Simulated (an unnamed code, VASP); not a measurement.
# One calculation of Ta2N, two programs

```
CELL_PARAMETERS angstrom
5.12827 0.00000 0.00000
-2.56414 4.44121 0.00000
0.00000 0.00000 5.07699
ATOMIC_POSITIONS crystal
Ta 0.67888 0.67888 0.75260
Ta 0.00000 0.32112 0.75260
Ta 0.32112 0.00000 0.75260
Ta 0.32112 0.32112 0.24740
Ta 0.00000 0.67888 0.24740
Ta 0.67888 0.00000 0.24740
N 0.66667 0.33333 0.50000
N 0.33333 0.66667 0.50000
N 0.00000 0.00000 0.00000
```

Alike in both runs: task single point; functional LDA; k mesh 9 × 9 × 8; occupations gaussian, width 0.15 eV; no spin polarisation.

```csv
,VASP,unnamed code
version,VASP 6.6.1,unnamed code
potentials or method,"VASP PAW LDA potentials, release 64 (Ta_pv, N), cutoff 520 eV","scalar-relativistic, plane waves, PAW"
valence electrons in the cell,81,93
```

|  | VASP | unnamed code | unnamed code less VASP |
| --- | --- | --- | --- |
| gap on the k mesh at the Fermi level (eV) | none | none | - |
| pressure (GPa) | 3.4 | 1.8 | -1.62 |
| traceless stress, the component that is largest in VASP (GPa) | -11.26 | -11.29 | -0.034 |
| rms of the force components (eV/Å) | 0.980 | 0.970 | -0.0096 |

LDA's correlation is that of Perdew and Zunger in VASP and of Perdew and Wang (1992) in the unnamed code. Atom by atom the forces differ by 0.011 eV/Å (rms over components). A gap of «none» marks a metal or a gap that the smearing closes. VASP's potentials hold 81 valence electrons a cell and the unnamed code's 93, so a difference there can come from the potentials and not from the codes.

Neither program's run includes spin-orbit coupling.

How long it took:

- unnamed code: 8.8 s of wall time on 4 threads of an AMD EPYC 7R43 (Zen 3), started by `dft run input.yaml --threads 4 --pin off --max-ram 8192MiB --backend cpu --events-out ev --progress --plain --runs-dir out`.

Each run was timed once on a host shared with other jobs, which can slow it. A time includes anything else that the run computed. The unnamed code was a development build. These times show the scale of the cost.
